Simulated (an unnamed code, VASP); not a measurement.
C in VASP and in the unnamed code

```
C
1.0
     2.50285    0.00000    0.00000
    -1.25142    2.16753    0.00000
     0.00000    0.00000    4.23139
C
4
Direct
  0.33333 0.66667 0.99957
  0.66667 0.33333 0.49957
  0.33333 0.66667 0.37443
  0.66667 0.33333 0.87443
```

Change from the starting cell: strained cell.

Alike in both runs: functional r2SCAN; k mesh 9 × 9 × 6; occupations gaussian, width 0.02 eV; no spin polarisation.

The unnamed code relaxed the structure, and its values are those at the end. VASP's run is a single point on that final structure, the one shown.

|  | VASP | unnamed code |
| --- | --- | --- |
| version | VASP 6.6.1 | unnamed code |
| potentials or method | VASP PAW PBE potentials, release 64 (C_h) | scalar-relativistic, plane waves, PAW |
| plane-wave cutoff (eV) | 1430 | 500 |
| valence electrons in the cell | 16 | 16 |

```tsv
	VASP	unnamed code	unnamed code less VASP
gap on the k mesh at the Fermi level (eV)	3.66	3.67	+0.011
least direct gap on the mesh (eV)	5.15	5.15	-0.001
pressure (GPa)	-6.9	-6.3	+0.60
```

VASP's potentials were made for PBE, not for r2SCAN. The functional is the same, so the differences come from potentials, cutoffs and numerics. The unnamed code's warnings: stress scf threshold loose.

Cost of the runs:

|  | VASP | unnamed code |
| --- | --- | --- |
| wall time | not given | 1.7 s |
| run on | 1 core | 4 threads |
| processor | Intel Xeon Platinum 8488C (Sapphire Rapids) | Intel Xeon Platinum 8488C (Sapphire Rapids) |
| launch command | `mpirun -np 1 vasp_std > vasp.out` | `dft run input.yaml --threads 4 --pin off --max-ram 10240MiB --backend cpu --events-out ev --progress --plain --runs-dir out` |

Each time is that of a single run on a host shared with other jobs, which can slow it. The unnamed code's time covers its whole relaxation, of 2 steps. The unnamed code was a development build. These times show the scale of the cost.
